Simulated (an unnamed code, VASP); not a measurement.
**PbSe in VASP and in the unnamed code**

```
Pb Se
1.0
     2.16565   -6.10328    0.00000
     2.16565    6.10328    0.00000
     0.00000    0.00000    4.45049
Pb Se
2 2
Direct
  0.63176 0.36824 0.75000
  0.36824 0.63176 0.25000
  0.86129 0.13871 0.75000
  0.13871 0.86129 0.25000
```

Change from the starting cell: strain +0.0050 x Voigt [1, -1, 0, 0, 0, 0], atoms carried along.

Alike in both runs: task single point; functional LDA; k mesh 8 × 8 × 6; occupations gaussian, width 0.05 eV; no spin polarisation.

```csv
,VASP,unnamed code
version,VASP 6.6.1,unnamed code
potentials or method,"VASP PAW LDA potentials, release 64 (Pb_d, Se)","scalar-relativistic, plane waves, PAW"
plane-wave cutoff (eV),520,420
valence electrons in the cell,40,60
```

The unnamed code gave:

```
gap on the k mesh at the Fermi level (eV)                     : 1.02
least direct gap on the mesh (eV)                             : 1.08
pressure (GPa)                                                : -3.3
traceless stress, the component that is largest in VASP (GPa) : 0.75
rms of the force components (eV/Å)                            : 0.025
```

Problem. Which values does VASP return?

Solution. gap on the k mesh at the Fermi level (eV): 1.01; least direct gap on the mesh (eV): 1.07; pressure (GPa): -3.2; traceless stress, the component that is largest in VASP (GPa): 0.77; rms of the force components (eV/Å): 0.018.

LDA's correlation is that of Perdew and Zunger in VASP and of Perdew and Wang (1992) in the unnamed code. Atom by atom the forces differ by 0.011 eV/Å (rms over components). VASP's potentials hold 40 valence electrons a cell and the unnamed code's 60, so a difference there can come from the potentials and not from the codes.

Spin-orbit coupling is off throughout.
